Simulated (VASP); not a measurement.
# Ta (P6/mmm) in VASP: further runs

Ta is run at these levels: PBEsol; tasks: single point, relaxation of cell and atoms.

Everything below comes from runs of VASP 6.6.1. Logs are shortened: lines on timing, memory, paths and dates and some standing lists are left out, and cuts for length are marked.

**1. The cell of the first run**

The structure is hexagonal, space group P6/mmm (No. 191). Conventional cell: a = 2.273 Å, b = 2.273 Å, c = 2.146 Å, α = 90.00°, β = 90.00°, γ = 120.00°. Ta (site symmetry 6/mmm) has 8 Ta at 2.15 to 2.27 Å within 2.8 Å.

This isn't the form of Ta at room conditions, which is bcc.

**2. Single point, PBEsol**

INCAR

```
ALGO = Normal
EDIFF = 1E-6
ENCUT = 500
GGA = PS
GGA_COMPAT = F
ISIF = 2
ISMEAR = -1
LASPH = T
LCHARG = T
LELF = T
LREAL = F
LVHAR = T
LWAVE = F
NBANDS = 12
NELM = 120
PREC = Accurate
SIGMA = 0.1
```

KPOINTS

```
k-points
0
Gamma
  19 19 18
```

POSCAR

```
Ta
1.0
    2.2734946864      0.0000000000      0.0000000000
   -1.1367473432      1.9689041538      0.0000000000
    0.0000000000      0.0000000000      2.1463444471
Ta
1
Direct
    0.0000000000      0.0000000000      0.0000000000
```

Potentials or basis: VASP PAW PBE potentials, release 64 (Ta_pv).

The run is started by

```console
cat potpaw_PBE.64/Ta_pv/POTCAR > POTCAR
mpirun -np 1 vasp_std > vasp.out
```

OUTCAR:

```text
EDIFF = 1E-6
   ENCUT = 500
   GGA = PS
   ISIF = 2
   ISMEAR = -1
   LASPH = T
   LREAL = F
   NELM = 120
   PREC = Accurate

 ion  position               nearest neighbor table
   1  0.000  0.000  0.000-

  LATTYP: Found a hexagonal cell.
 ALAT       =     2.2734946864
 C/A-ratio  =     0.9440727792

  Lattice vectors:

 A1 = (   2.2734946864,   0.0000000000,   0.0000000000)
 A2 = (  -1.1367473432,   1.9689041538,   0.0000000000)
 A3 = (   0.0000000000,   0.0000000000,   2.1463444471)

Analysis of symmetry for initial positions (statically):
=====================================================================
 Subroutine PRICEL returns:
 Original cell was already a primitive cell.

 Routine SETGRP: Setting up the symmetry group for a
 hexagonal supercell.

 Subroutine GETGRP returns: Found 24 space group operations
 (whereof 24 operations were pure point group operations)
 out of a pool of 24 trial point group operations.

The static configuration has the point symmetry D_6h.

Analysis of symmetry for dynamics (positions and initial velocities):
=====================================================================
 Subroutine PRICEL returns:
 Original cell was already a primitive cell.

 Routine SETGRP: Setting up the symmetry group for a
 hexagonal supercell.

 Subroutine GETGRP returns: Found 24 space group operations
 (whereof 24 operations were pure point group operations)
 out of a pool of 24 trial point group operations.

The dynamic configuration has the point symmetry D_6h.

 Subroutine INISYM returns: Found 24 space group operations
 (whereof 24 operations are pure point group operations),
 and found     1 'primitive' translations

----------------------------------------------------------------------------------------

                                     Primitive cell

  volume of cell :       9.6077

  direct lattice vectors                    reciprocal lattice vectors
     2.273494686  0.000000000  0.000000000     0.439851479  0.253948370  0.000000000
    -1.136747343  1.968904154  0.000000000     0.000000000  0.507896739  0.000000000
     0.000000000  0.000000000  2.146344447     0.000000000  0.000000000  0.465908443

  length of vectors
     2.273494686  2.273494686  2.146344447     0.507896739  0.507896739  0.465908443

  position of ions in fractional coordinates (direct lattice)
     0.000000000  0.000000000  0.000000000

  ion indices of the primitive-cell ions
   primitive index   ion index
                 1           1

[... 78 lines left out ...]
   ISYM   =      2    0-nonsym 1-usesym 2-fastsym
   POTIM  = 0.5000    time-step for ionic-motion
   TEBEG  =    0.0;   TEEND  =   0.0 temperature during run
   PSTRESS=    0.0 pullay stress
   NELECT =      11.0000    total number of electrons
   NUPDOWN=      -1.0000    fix difference up-down
   EMIN   =  10.00;   EMAX   =-10.00  energy-range for DOS
   EFERMI =   0.00;   METHOD = LEGACY
   ISMEAR =    -1;   SIGMA  =   0.10  broadening in eV -4-tet -1-fermi 0-gaus
   EFERMI_NEDOS =   21; number of points for ismear=-14 and -15
   IALGO  =     38    algorithm
   IMIX   =      4    mixing-type and parameters
     AMIX     =   0.40;   BMIX     =  1.00
     AMIX_MAG =   1.60;   BMIX_MAG =  1.00
  volume/ion in A,a.u.               =       9.61        64.84
  Fermi-wavevector in a.u.,A,eV,Ry     =   1.712641  3.236423 39.907796  2.933140
  Thomas-Fermi vector in A             =   2.790533
   LORBIT       =      0    0 simple, 1 ext, 2 COOP (PROOUT), +10 PAW based schemes
   GGA     = PS    functional components
   LHFCALC =     F    Hartree Fock is set to
   AEXX    =    0.0000 exact exchange contribution
   IVDW    =     0    specifies the selected vdW correction
   LEPSILON=     F    determine dielectric tensor
   LRPA    =     F    only Hartree local field effects (RPA)
 non-spin polarized calculation
  energy-cutoff  :      500.00
  volume of cell :        9.61
 maximum number of plane-waves:       258
 NGX is ok and might be reduce to    18

 number of electron      10.9999999 magnetization

 Free energy of the ion-electron system (eV)
  ---------------------------------------------------
  ext. energy  EPLUGINS =         0.00000000
  ---------------------------------------------------
  free energy    TOTEN  =        -4.21675221 eV

  energy without entropy =       -4.19129573  energy(sigma->0) =       -4.20402397

 E-fermi :  12.6690     XC(G=0): -16.2450

 val. band max:       12.6620408369   @ k =   0.1053   0.0000   0.0000
 cond. band min:      12.6692048454   @ k =   0.1579   0.1579   0.3889
 fundamental gap:      0.0071640085
 Fermi energy:        12.6690308326

 k-point     1 :       0.0000    0.0000    0.0000
  band No.  band energies     occupation
      1     -19.0109      2.00000
      2     -18.8749      2.00000
      3     -18.8749      2.00000
      4       2.8656      2.00000
      5       4.7863      2.00000
      6      11.6264      1.99994
      7      11.6264      1.99994
      8      25.9942      0.00000
      9      25.9942      0.00000
     10      27.2715      0.00000
     11      27.7435      0.00000
     12      36.3941      0.00000
[... 331 lines left out ...]
 k-point    24 :       0.3158    0.1053    0.0000
  band No.  band energies     occupation
      1     -25.4117      2.00000
      2     -21.0324      2.00000
      3     -18.0659      2.00000
      4       5.1216      2.00000
      5       7.6697      2.00000
      6      14.7072      0.00000
      7      16.6918      0.00000
      8      22.9023      0.00000
      9      23.0981      0.00000
     10      27.6849      0.00000
     11      32.3710      0.00000
     12      34.7769      0.00000

 [... further k-points ...]

------------------------ aborting loop because EDIFF is reached ----------------------------------------

  FORCE on cell =-STRESS in cart. coord.  units (eV):
  Direction    XX          YY          ZZ          XY          YZ          ZX
  --------------------------------------------------------------------------------------
  -------------------------------------------------------------------------------------
  Total       27.6530350     27.6530350     27.5382261      0.0000000      0.0000000      0.0000000
  in kB     4611.4281705   4611.4281706   4592.2825961      0.0000000      0.0000000      0.0000000
  external PRESSURE =    4605.0463124 kB  Pullay stress =       0.0000000 kB

 VOLUME and BASIS-vectors are now :
 -----------------------------------------------------------------------------
  energy-cutoff  :      500.00
  volume of cell :        9.61
      direct lattice vectors                 reciprocal lattice vectors
     2.273494686  0.000000000  0.000000000     0.439851479  0.253948370  0.000000000
    -1.136747343  1.968904154  0.000000000     0.000000000  0.507896739  0.000000000
     0.000000000  0.000000000  2.146344447     0.000000000  0.000000000  0.465908443

 POSITION                                       TOTAL-FORCE (eV/Angst)
 -----------------------------------------------------------------------------------
      0.00000      0.00000      0.00000        -0.000000      0.000000      0.000000
 -----------------------------------------------------------------------------------
    total drift:                                0.000000      0.000000      0.000000

  FREE ENERGIE OF THE ION-ELECTRON SYSTEM (eV)
  ---------------------------------------------------
  free  energy   TOTEN  =        -4.2167522054 eV

  energy  without entropy=       -4.1912957255  energy(sigma->0) =       -4.20402397
```

Wall time 46 s (1 thread of Intel Xeon 8481C, shared host); peak memory 0.15 GiB.

What came out:

| Item | Value |
| --- | --- |
| Free energy | -4.2168 eV |
| Pressure | 460.5 GPa |
| Band gap on the k mesh | zero (an odd number of electrons rules out a gap without spin polarisation) |

Stress tensor (GPa, compression positive):
```
461.14   0.00   0.00
  0.00 461.14   0.00
  0.00   0.00 459.23
```

Levels at points of the mesh, in eV from the Fermi level:
| k point | band 1 | band 2 | band 3 | band 4 | band 5 | band 6 | band 7 | band 8 | band 9 | band 10 |
| --- | --- | --- | --- | --- | --- | --- | --- | --- | --- | --- |
| (0.00, 0.00, 0.00) | -31.68 | -31.54 | -31.54 | -9.80 | -7.88 | -1.04 | -1.04 | 13.33 | 13.33 | 14.60 |
| (0.00, 0.00, 0.50) | -39.52 | -30.67 | -30.67 | -4.96 | 1.26 | 1.26 | 2.20 | 3.60 | 3.60 | 14.93 |

Caveat: the cell stands under pressure; the PAW data sets were made with another functional, which shifts forces and pressure a little; spin-orbit coupling is left out, which moves the levels of the heavy elements.

**3. Relaxation of cell and atoms, PBEsol, target pressure 440 GPa, at which the enthalpy is minimised**

This run uses another cell than the first one, of 9.46 Å³/atom.

INCAR

```
SYSTEM = Ta
  ALGO = Normal
  EDIFF = 1E-7
  EDIFFG = -0.005
  ENCUT = 500
  GGA = PS
  GGA_COMPAT = .False.
  IBRION = 2
  ISIF = 3
  ISMEAR = -1
  LASPH = .True.
  LCHARG = .False.
  LREAL = .False.
  LWAVE = .False.
  NELM = 120
  NELMIN = 4
  NSW = 60
  PREC = Accurate
  PSTRESS = 4400.0
  SIGMA = 0.1
```

KPOINTS

```
k-points
0
Gamma
  19 19 18
  0 0 0
```

POSCAR

```
Ta
1.0
    2.2652616064      0.0000000000      0.0000000000
   -1.1326308032      1.9617740974      0.0000000000
    0.0000000000      0.0000000000      2.1293459100
Ta
1
Direct
    0.0000000000      0.0000000000      0.0000000000
```

Potentials or basis: VASP PAW PBE potentials, release 64 (Ta_pv).

The run is started by

```console
cat potpaw_PBE.64/Ta_pv/POTCAR > POTCAR
mpirun -np 1 vasp_std > vasp.out
```

It took 2 min on 1 thread of Intel Xeon 8481C, shared host; peak memory 0.17 GiB.

The run converged. Its results:

| Property | Result |
| --- | --- |
| Free energy | -4.5732 eV |
| Relaxed volume | 9.73 Å³/atom |
| Relaxed cell | a = 2.283 Å, b = 2.283 Å, c = 2.156 Å, α = 90.00°, β = 90.00°, γ = 120.00° |
| Space group after relaxing (to 0.1 Å) | P6/mmm (No. 191) |
| Energy change on relaxing (the run minimises the enthalpy) | -784.5 meV/atom |
| Ionic steps | 9 |
| Pressure after relaxing | 440.0 GPa |
| Band gap on the k mesh | zero (an odd number of electrons rules out a gap without spin polarisation) |

Step by step:
```tsv
step	energy change (eV)	largest force (eV/Å)	pressure (GPa)	volume (Å³)
1	0.0000	0.0000	484.97	9.46
2	-6.5757	0.0000	113.77	13.59
3	-0.9492	0.0000	430.30	9.80
4	-0.7857	0.0000	439.63	9.74
5	-0.7706	0.0000	440.49	9.73
6	-0.7708	0.0000	441.58	9.73
7	-0.7724	0.0000	440.70	9.73
8	-0.8845	0.0000	434.30	9.77
9	-0.7845	0.0000	440.00	9.73
```

Final structure:
```
Ta
1.0
     2.28346    0.00000    0.00000
    -1.14173    1.97753    0.00000
     0.00000    0.00000    2.15576
Ta
1
Direct
  0.00000 0.00000 0.00000
```

Levels at points of the mesh, in eV from the Fermi level:
```csv
k point,band 3,band 4,band 5,band 6,band 7,band 8
"(0.00, 0.00, 0.00)",-31.58,-9.81,-7.74,-0.98,-0.98,13.15
"(0.00, 0.00, 0.50)",-30.73,-4.98,1.28,1.28,2.11,3.59
```

Caveat: the cell is relaxed towards a set pressure, so the run minimises the enthalpy, not the energy; the PAW data sets were made with another functional, which shifts forces and pressure a little; spin-orbit coupling is left out, which moves the levels of the heavy elements.

**4. Single point, PBEsol**

This run uses another cell than the first one, of 9.65 Å³/atom.

INCAR

```
PREC     = Accurate       # precision mode
ENCUT    = 500            # plane-wave cutoff, eV
EDIFF    = 1E-6           # SCF threshold, eV
ISMEAR   = -1             # smearing method
SIGMA    = 0.1            # smearing width, eV
LREAL    = F              # projectors in reciprocal space
LASPH    = T              # aspherical terms in the spheres
NELM     = 120            # most SCF steps
ALGO     = Normal         # electronic algorithm
ISIF     = 2              # what is computed and relaxed
LWAVE    = F              # write WAVECAR
LCHARG   = F              # write CHGCAR
GGA      = PS             # functional
NBANDS   = 12             # bands
GGA_COMPAT= F
```

KPOINTS

```
regular mesh
0
Gamma
  19 19 18
```

POSCAR

```
Ta
1.0
    2.2771407427      0.0000000000      0.0000000000
   -1.1385703713      1.9720617312      0.0000000000
    0.0000000000      0.0000000000      2.1499413089
Ta
1
Direct
    0.0000000000      0.0000000000      0.0000000000
```

Potentials or basis: VASP PAW PBE potentials, release 64 (Ta_pv).

The run is started by

```console
cat potpaw_PBE.64/Ta_pv/POTCAR > POTCAR
mpirun -np 1 vasp_std > vasp.out
```

OUTCAR:

```text
PREC = Accurate
   ENCUT = 500
   EDIFF = 1E-6
   ISMEAR = -1
   LREAL = F
   LASPH = T
   NELM = 120
   ISIF = 2
   GGA = PS

 ion  position               nearest neighbor table
   1  0.000  0.000  0.000-

  LATTYP: Found a hexagonal cell.
 ALAT       =     2.2771407427
 C/A-ratio  =     0.9441407238

  Lattice vectors:

 A1 = (   2.2771407427,   0.0000000000,   0.0000000000)
 A2 = (  -1.1385703713,   1.9720617312,   0.0000000000)
 A3 = (   0.0000000000,   0.0000000000,   2.1499413089)

Analysis of symmetry for initial positions (statically):
=====================================================================
 Subroutine PRICEL returns:
 Original cell was already a primitive cell.

 Routine SETGRP: Setting up the symmetry group for a
 hexagonal supercell.

 Subroutine GETGRP returns: Found 24 space group operations
 (whereof 24 operations were pure point group operations)
 out of a pool of 24 trial point group operations.

The static configuration has the point symmetry D_6h.

Analysis of symmetry for dynamics (positions and initial velocities):
=====================================================================
 Subroutine PRICEL returns:
 Original cell was already a primitive cell.

 Routine SETGRP: Setting up the symmetry group for a
 hexagonal supercell.

 Subroutine GETGRP returns: Found 24 space group operations
 (whereof 24 operations were pure point group operations)
 out of a pool of 24 trial point group operations.

The dynamic configuration has the point symmetry D_6h.

 Subroutine INISYM returns: Found 24 space group operations
 (whereof 24 operations are pure point group operations),
 and found     1 'primitive' translations

----------------------------------------------------------------------------------------

                                     Primitive cell
[... 113 lines left out ...]
   LORBIT       =      0    0 simple, 1 ext, 2 COOP (PROOUT), +10 PAW based schemes
   GGA     = PS    functional components
   LHFCALC =     F    Hartree Fock is set to
   AEXX    =    0.0000 exact exchange contribution
   IVDW    =     0    specifies the selected vdW correction
   LEPSILON=     F    determine dielectric tensor
   LRPA    =     F    only Hartree local field effects (RPA)
 non-spin polarized calculation
  energy-cutoff  :      500.00
  volume of cell :        9.65
 maximum number of plane-waves:       258
 NGX is ok and might be reduce to    18

 number of electron      11.0000000 magnetization

 Free energy of the ion-electron system (eV)
  ---------------------------------------------------
  ext. energy  EPLUGINS =         0.00000000
  ---------------------------------------------------
  free energy    TOTEN  =        -4.35071002 eV

  energy without entropy =       -4.32499246  energy(sigma->0) =       -4.33785124

 E-fermi :  12.6005     XC(G=0): -16.2145

 val. band max:       12.5990942545   @ k =   0.2632   0.1053   0.0556
 cond. band min:      12.6041207255   @ k =   0.2632   0.1053   0.3889
 fundamental gap:      0.0050264709
 Fermi energy:        12.6005119060

 k-point     1 :       0.0000    0.0000    0.0000
  band No.  band energies     occupation
      1     -19.0883      2.00000
      2     -18.9548      2.00000
      3     -18.9548      2.00000
      4       2.7951      2.00000
      5       4.7707      2.00000
      6      11.5807      1.99993
      7      11.5807      1.99993
      8      25.8607      0.00000
      9      25.8607      0.00000
     10      27.1927      0.00000
     11      27.6768      0.00000
     12      36.2322      0.00000
[... 331 lines left out ...]
 k-point    24 :       0.3158    0.1053    0.0000
  band No.  band energies     occupation
      1     -25.4205      2.00000
      2     -21.0861      2.00000
      3     -18.1550      2.00000
      4       5.0915      2.00000
      5       7.6212      2.00000
      6      14.6033      0.00000
      7      16.6180      0.00000
      8      22.7914      0.00000
      9      22.9867      0.00000
     10      27.6201      0.00000
     11      32.2305      0.00000
     12      34.6260      0.00000

 [... further k-points ...]

------------------------ aborting loop because EDIFF is reached ----------------------------------------

  FORCE on cell =-STRESS in cart. coord.  units (eV):
  Direction    XX          YY          ZZ          XY          YZ          ZX
  --------------------------------------------------------------------------------------
  -------------------------------------------------------------------------------------
  Total       27.3122508     27.3122508     27.2310501      0.0000000      0.0000000      0.0000000
  in kB     4532.4298406   4532.4298408   4518.9547100      0.0000001      0.0000000      0.0000000
  external PRESSURE =    4527.9381305 kB  Pullay stress =       0.0000000 kB

 VOLUME and BASIS-vectors are now :
 -----------------------------------------------------------------------------
  energy-cutoff  :      500.00
  volume of cell :        9.65
      direct lattice vectors                 reciprocal lattice vectors
     2.277140743  0.000000000  0.000000000     0.439147208  0.253541759  0.000000000
    -1.138570371  1.972061731  0.000000000     0.000000000  0.507083518  0.000000000
     0.000000000  0.000000000  2.149941309     0.000000000  0.000000000  0.465128976

 POSITION                                       TOTAL-FORCE (eV/Angst)
 -----------------------------------------------------------------------------------
      0.00000      0.00000      0.00000        -0.000000      0.000000      0.000000
 -----------------------------------------------------------------------------------
    total drift:                                0.000000      0.000000      0.000000

  FREE ENERGIE OF THE ION-ELECTRON SYSTEM (eV)
  ---------------------------------------------------
  free  energy   TOTEN  =        -4.3507100186 eV

  energy  without entropy=       -4.3249924601  energy(sigma->0) =       -4.33785124
```

Run time: 34 s. Hardware: 1 thread of Intel Xeon 8481C, shared host; peak memory 0.16 GiB.

What came out:

* Free energy: -4.3507 eV
* Pressure: 452.8 GPa
* Band gap on the k mesh: zero (an odd number of electrons rules out a gap without spin polarisation)

Stress tensor (GPa, compression positive):
```
453.24   0.00   0.00
  0.00 453.24   0.00
  0.00   0.00 451.90
```

Caveat: the cell stands under pressure; the PAW data sets were made with another functional, which shifts forces and pressure a little; spin-orbit coupling is left out, which moves the levels of the heavy elements.

**5. Summary**

| task | cell | gap on the mesh (eV) | pressure (GPa) |
| --- | --- | --- | --- |
| single point | a = 2.273, b = 2.273, c = 2.146 Å, angles 90.0, 90.0, 120.0°, 1 atom | none | 460.5 |
| relaxation of cell and atoms | relaxed to 440 GPa from a = 2.265, b = 2.265, c = 2.129 Å, angles 90.0, 90.0, 120.0°, 1 atom | none | 440.0 |
| single point | a = 2.277, b = 2.277, c = 2.150 Å, angles 90.0, 90.0, 120.0°, 1 atom | none | 452.8 |

Alike in all rows: level PBEsol; potentials or basis VASP PAW PBE potentials, release 64 (Ta_pv); no spin polarisation; k mesh 19 × 19 × 18; cutoff (eV) 500; smearing fermi-dirac 0.1 eV.

Caveats: the PAW data sets were made with another functional, which shifts forces and pressure a little; spin-orbit coupling is left out, which moves the levels of the heavy elements; the cell stands under pressure (at least some runs); the cell is relaxed towards a set pressure, so the run minimises the enthalpy, not the energy (at least some runs).

Absolute energies hang on the potentials; compare differences alone.

The gap in the log of VASP goes by the Fermi energy; the results here count the filled bands.